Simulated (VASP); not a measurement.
# TaRh3 (Pm-3m) in VASP: notebook, part 2 of 2

VASP 6.6.1. The steps go on from the part before.

### Step 5. Relaxation of cell and atoms, LDA

This run uses another cell than the first one, of 13.93 Å³/atom.

File INCAR:

```
  ALGO = Fast
  EDIFF = 1E-7
  EDIFFG = -0.001
  ENCUT = 600
  IBRION = 2
  ISIF = 3
  ISMEAR = -1
  LASPH = True
  LCHARG = False
  LREAL = False
  LWAVE = False
  NELM = 100
  NSW = 80
  PREC = Accurate
  SIGMA = 0.15
```

File KPOINTS:

```
k-points
0
Gamma
  12 12 12
```

File POSCAR:

```
TaRh3
1.0
    3.8196784840      0.0000000000      0.0000000000
    0.0000000000      3.8196784840      0.0000000000
    0.0000000000      0.0000000000      3.8196784840
Ta Rh
1 3
Direct
    0.0000000000      0.0000000000      0.0000000000
    0.0000000000      0.5000000000      0.5000000000
    0.5000000000      0.0000000000      0.5000000000
    0.5000000000      0.5000000000      0.0000000000
```

Potentials or basis: VASP PAW LDA potentials, release 64 (Ta_pv, Rh_pv).

The run is started by

```
cat potpaw_LDA.64/Ta_pv/POTCAR potpaw_LDA.64/Rh_pv/POTCAR > POTCAR
mpirun -np 1 vasp_std > vasp.out
```

OUTCAR:

```text
EDIFF = 1E-7
   EDIFFG = -0.001
   ENCUT = 600
   IBRION = 2
   ISIF = 3
   ISMEAR = -1
   LASPH = True
   LREAL = False
   NELM = 100
   NSW = 80
   PREC = Accurate

 ion  position               nearest neighbor table
   1  0.000  0.000  0.000-   2 2.70   3 2.70   4 2.70   2 2.70   3 2.70   2 2.70   4 2.70   2 2.70
                             3 2.70   4 2.70   3 2.70   4 2.70
   2  0.000  0.500  0.500-   1 2.70   3 2.70   4 2.70   1 2.70   4 2.70   1 2.70   3 2.70   1 2.70
                             3 2.70   4 2.70   4 2.70   3 2.70
   3  0.500  0.000  0.500-   1 2.70   2 2.70   4 2.70   1 2.70   4 2.70   2 2.70   4 2.70   4 2.70
                             1 2.70   2 2.70   1 2.70   2 2.70
   4  0.500  0.500  0.000-   1 2.70   2 2.70   3 2.70   2 2.70   3 2.70   1 2.70   3 2.70   3 2.70
                             1 2.70   2 2.70   2 2.70   1 2.70

  LATTYP: Found a simple cubic cell.
 ALAT       =     3.8196784840

  Lattice vectors:

 A1 = (   3.8196784840,   0.0000000000,   0.0000000000)
 A2 = (   0.0000000000,   3.8196784840,   0.0000000000)
 A3 = (   0.0000000000,   0.0000000000,   3.8196784840)

Analysis of symmetry for initial positions (statically):
=====================================================================
 Subroutine PRICEL returns:
 Original cell was already a primitive cell.

 Routine SETGRP: Setting up the symmetry group for a
 simple cubic supercell.

 Subroutine GETGRP returns: Found 48 space group operations
 (whereof 48 operations were pure point group operations)
 out of a pool of 48 trial point group operations.

The static configuration has the point symmetry O_h .

Analysis of symmetry for dynamics (positions and initial velocities):
=====================================================================
 Subroutine PRICEL returns:
 Original cell was already a primitive cell.

 Routine SETGRP: Setting up the symmetry group for a
 simple cubic supercell.

 Subroutine GETGRP returns: Found 48 space group operations
 (whereof 48 operations were pure point group operations)
 out of a pool of 48 trial point group operations.

The dynamic configuration has the point symmetry O_h .

 Subroutine INISYM returns: Found 48 space group operations
 (whereof 48 operations are pure point group operations),
 and found     1 'primitive' translations

----------------------------------------------------------------------------------------

                                     Primitive cell

  volume of cell :      55.7289

  direct lattice vectors                    reciprocal lattice vectors
     3.819678484  0.000000000  0.000000000     0.261802140  0.000000000  0.000000000
     0.000000000  3.819678484  0.000000000     0.000000000  0.261802140  0.000000000
     0.000000000  0.000000000  3.819678484     0.000000000  0.000000000  0.261802140

  length of vectors
     3.819678484  3.819678484  3.819678484     0.261802140  0.261802140  0.261802140

  position of ions in fractional coordinates (direct lattice)
     0.000000000  0.000000000  0.000000000
     0.000000000  0.500000000  0.500000000
     0.500000000  0.000000000  0.500000000
     0.500000000  0.500000000  0.000000000

  ion indices of the primitive-cell ions
[... 35 lines left out ...]
  0.083333  0.000000  0.000000      6.000000
  0.166667  0.000000  0.000000      6.000000
  0.250000  0.000000  0.000000      6.000000
  0.333333  0.000000  0.000000      6.000000
  0.416667  0.000000  0.000000      6.000000
[... 16 lines left out ...]
  0.333333  0.333333  0.000000     12.000000
  0.416667  0.333333  0.000000     24.000000
 [... further k-points ...]
   k-points           NKPTS =     84   k-points in BZ     NKDIM =     84   number of bands    NBANDS=     33
   number of dos      NEDOS =    301   number of ions     NIONS =      4
   total plane-waves  NPLWV =  32768
   dimension x,y,z NGX =    32 NGY =   32 NGZ =   32
   dimension x,y,z NGXF=    64 NGYF=   64 NGZF=   64
   ions per type =               1   3
   NGX,Y,Z   is equivalent  to a cutoff of  13.93, 13.93, 13.93 a.u.
   NGXF,Y,Z  is equivalent  to a cutoff of  27.86, 27.86, 27.86 a.u.
 SYSTEM =  unknown system
   PREC   = accura    normal or accurate (medium, high low for compatibility)
   ISTART =      0    job   : 0-new  1-cont  2-samecut
   ICHARG =      2    charge: 1-file 2-atom 10-const
   ISPIN  =      1    spin polarized calculation?
   LNONCOLLINEAR =      F non collinear calculations
   LSORBIT =      F    spin-orbit coupling
   LASPH  =      T    aspherical Exc in radial PAW
   ENCUT  =  600.0 eV  44.10 Ry    6.64 a.u.   7.63  7.63  7.63*2*pi/ulx,y,z
   NELM   =    100;   NELMIN=  2; NELMDL= -5     # of ELM steps
   EDIFF  = 0.1E-06   stopping-criterion for ELM
   LREAL  =      F    real-space projection
   EDIFFG = -.1E-02   stopping-criterion for IOM
   NSW    =     80    number of steps for IOM
   IBRION =      2    ionic relax: 0-MD 1-quasi-New 2-CG
   NFREE  =      1    steps in history (QN), initial steepest desc. (CG)
   ISIF   =      3    stress and relaxation
   ISYM   =      2    0-nonsym 1-usesym 2-fastsym
   POTIM  = 0.5000    time-step for ionic-motion
   TEBEG  =    0.0;   TEEND  =   0.0 temperature during run
   PSTRESS=    0.0 pullay stress
   NELECT =      56.0000    total number of electrons
   NUPDOWN=      -1.0000    fix difference up-down
   EMIN   =  10.00;   EMAX   =-10.00  energy-range for DOS
   EFERMI =   0.00;   METHOD = LEGACY
   ISMEAR =    -1;   SIGMA  =   0.15  broadening in eV -4-tet -1-fermi 0-gaus
   EFERMI_NEDOS =   21; number of points for ismear=-14 and -15
   IALGO  =     68    algorithm
   IMIX   =      4    mixing-type and parameters
     AMIX     =   0.40;   BMIX     =  1.00
     AMIX_MAG =   1.60;   BMIX_MAG =  1.00
  volume/ion in A,a.u.               =      13.93        94.02
  Fermi-wavevector in a.u.,A,eV,Ry     =   1.639749  3.098676 36.583027  2.688777
  Thomas-Fermi vector in A             =   2.730502
   LORBIT       =      0    0 simple, 1 ext, 2 COOP (PROOUT), +10 PAW based schemes
   GGA     = CA    functional components
   LHFCALC =     F    Hartree Fock is set to
   AEXX    =    0.0000 exact exchange contribution
   IVDW    =     0    specifies the selected vdW correction
   LEPSILON=     F    determine dielectric tensor
   LRPA    =     F    only Hartree local field effects (RPA)
 conjugate gradient relaxation of ions
 non-spin polarized calculation
 RMM-DIIS sequential band-by-band and
  energy-cutoff  :      600.00
  volume of cell :       55.73
 maximum number of plane-waves:      1881
 NGX is ok and might be reduce to    32

--------------------------------------- Ionic step        1  -------------------------------------------

 number of electron      55.9999999 magnetization

 Free energy of the ion-electron system (eV)
  ---------------------------------------------------
  ext. energy  EPLUGINS =         0.00000000
  ---------------------------------------------------
  free energy    TOTEN  =       -41.45687223 eV

  energy without entropy =      -41.28875456  energy(sigma->0) =      -41.37281340

------------------------ aborting loop because EDIFF is reached ----------------------------------------

  FORCE on cell =-STRESS in cart. coord.  units (eV):
  Direction    XX          YY          ZZ          XY          YZ          ZX
  --------------------------------------------------------------------------------------
  -------------------------------------------------------------------------------------
  Total        0.5048018      0.5048018      0.5048018      0.0000000     -0.0000000     -0.0000000
  in kB       14.5127951     14.5127951     14.5127951      0.0000000     -0.0000000     -0.0000000
  external PRESSURE =      14.5127951 kB  Pullay stress =       0.0000000 kB
[... 139 lines left out ...]
--------------------------------------- Ionic step        5  -------------------------------------------

 number of electron      56.0000003 magnetization

 Free energy of the ion-electron system (eV)
  ---------------------------------------------------
  ext. energy  EPLUGINS =         0.00000000
  ---------------------------------------------------
  free energy    TOTEN  =       -41.45804486 eV

  energy without entropy =      -41.28844640  energy(sigma->0) =      -41.37324563

 E-fermi :  10.7727     XC(G=0): -14.2250

 val. band max:       10.7726788360   @ k =   0.5000   0.5000   0.4167
 cond. band min:      10.7824768253   @ k =   0.3333   0.2500   0.0000
 fundamental gap:      0.0097979893
 Fermi energy:        10.7727029916

 k-point     1 :       0.0000    0.0000    0.0000
  band No.  band energies     occupation
      1     -35.8117      2.00000
      2     -35.8117      2.00000
      3     -35.8117      2.00000
      4     -35.5533      2.00000
      5     -35.5533      2.00000
      6     -35.5533      2.00000
[... 853 lines left out ...]
     32      12.8957      0.00000
     33      12.9871      0.00000

 [... further k-points ...]
[... 5 lines left out ...]
  --------------------------------------------------------------------------------------
  -------------------------------------------------------------------------------------
  Total        0.0039953      0.0039953      0.0039953      0.0000000      0.0000000     -0.0000000
  in kB        0.1143375      0.1143375      0.1143375      0.0000000      0.0000000     -0.0000000
  external PRESSURE =       0.1143375 kB  Pullay stress =       0.0000000 kB
[... 19 lines left out ...]
  FREE ENERGIE OF THE ION-ELECTRON SYSTEM (eV)
  ---------------------------------------------------
  free  energy   TOTEN  =       -41.4580448577 eV

  energy  without entropy=      -41.2884463994  energy(sigma->0) =      -41.37324563

 reached required accuracy - stopping structural energy minimisation
```

CONTCAR:

```text
TaRh3
   1.00000000000000
     3.8255313417319745    0.0000000000000000    0.0000000000000000
    -0.0000000000000000    3.8255313417319745    0.0000000000000000
     0.0000000000000000    0.0000000000000000    3.8255313417319745
  Ta              Rh
     1     3
Direct
     0.0000000000000000    0.0000000000000000    0.0000000000000000
     1.0000000000000000    0.5000000000000000    0.5000000000000000
     0.5000000000000000    1.0000000000000000    0.5000000000000000
     0.5000000000000000    0.5000000000000000    0.0000000000000000

  0.00000000E+00  0.00000000E+00  0.00000000E+00
  0.00000000E+00  0.00000000E+00  0.00000000E+00
  0.00000000E+00  0.00000000E+00  0.00000000E+00
  0.00000000E+00  0.00000000E+00  0.00000000E+00
```

Wall time 7.3 min (1 thread of Intel Xeon 6975P-C (Granite Rapids), shared host); peak memory 0.28 GiB.

Results:

- Free energy: -41.4580 eV
- Relaxed volume: 14.00 Å³/atom
- Relaxed cell: a = 3.826 Å, b = 3.826 Å, c = 3.826 Å, α = 90.00°, β = 90.00°, γ = 90.00°
- Space group after relaxing (to 0.1 Å): Pm-3m (No. 221)
- Energy gained by relaxing: 0.3 meV/atom
- Ionic steps: 5
- Pressure after relaxing: 0.0 GPa
- Band gap on the k mesh: zero (bands 28 and 29 overlap by 2.08 eV)

The path:
```
step  energy change (eV)  largest force (eV/Å)  pressure (GPa)  volume (Å³)
   1              0.0000                0.0000            1.45        55.73
   2              0.0086                0.0000           -4.06        56.75
   3             -0.0012                0.0000           -0.01        55.99
   4             -0.0012                0.0000            0.01        55.99
   5             -0.0012                0.0000            0.01        55.99
```

Final structure:
```
Ta Rh
1.0
     3.82553    0.00000    0.00000
     0.00000    3.82553    0.00000
     0.00000    0.00000    3.82553
Ta Rh
1 3
Direct
  0.00000 0.00000 0.00000
  0.00000 0.50000 0.50000
  0.50000 0.00000 0.50000
  0.50000 0.50000 0.00000
```

Caveat: spin-orbit coupling is left out, which moves the levels of the heavy elements.

### Step 6. The runs side by side

```tsv
task	cell	cutoff (eV)	gap on the mesh (eV)	pressure (GPa)
single point	a = 3.796 Å, 4 atoms	520	none	7.8
single point	a = 3.821 Å, 4 atoms	520	none	1.1
single point	a = 3.847 Å, 4 atoms	520	none	-4.8
relaxation of cell and atoms	relaxed from a = 3.820 Å, 4 atoms	600	none	0.0
```

Alike in all rows: level LDA; potentials or basis VASP PAW LDA potentials, release 64 (Ta_pv, Rh_pv); no spin polarisation; k mesh 12 × 12 × 12; smearing fermi-dirac 0.15 eV.

Caveats: spin-orbit coupling is left out, which moves the levels of the heavy elements; the cell stands under pressure (at least some runs); the cell stands under tension (at least some runs).

Absolute energies hang on the potentials; compare differences alone.
